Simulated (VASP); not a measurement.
Crystal: GaP.

```
CELL_PARAMETERS angstrom
0.00000 2.72581 2.72581
2.72581 0.00000 2.72581
2.72581 2.72581 0.00000
ATOMIC_POSITIONS crystal
Ga 0.00000 0.00000 0.00000
P 0.25000 0.25000 0.25000
```

```yaml
Program: VASP 6.6.1
Task: relaxation of cell and atoms
Functional: LDA
Potentials_or_basis: VASP PAW LDA potentials, release 64 (Ga_d, P)
Cutoff: 500 eV
k_mesh: 8 × 8 × 8
Occupations: gaussian, width 0.02 eV
Spin: no spin polarisation
```

At the start: pressure -2.7 GPa; volume 20.25 Å³/atom.

Question: Where does the relaxation end?

Answer: Over 3 steps the energy falls by 5.6 meV/atom and the volume is 19.61 Å³/atom (-3.2 %); space group F-43m (No. 216, to 0.1 Å) before and after.

Step by step:
| step | energy change (eV) | largest force (eV/Å) | pressure (GPa) | volume (Å³) |
| --- | --- | --- | --- | --- |
| 1 | 0.0000 | 0.0000 | -2.69 | 40.51 |
| 2 | -0.0077 | 0.0000 | 1.64 | 38.54 |
| 3 | -0.0111 | 0.0000 | -0.01 | 39.22 |

Final structure:
```yaml
crystal:
  lattice:
    - [0.00000, 2.69676, 2.69676]
    - [2.69676, 0.00000, 2.69676]
    - [2.69676, 2.69676, 0.00000]
  atoms:
    - { symbol: Ga, position: [0.00000, 0.00000, 0.00000] }
    - { symbol: P, position: [0.25000, 0.25000, 0.25000] }
```

The LDA cell relaxation behind this (2 atoms in its input) needed 26 s of wall time on one MPI rank of Intel Xeon 8481C. Launch command: `mpirun -np 1 vasp_std > vasp.out`. The host was shared with other jobs, which can slow a run.
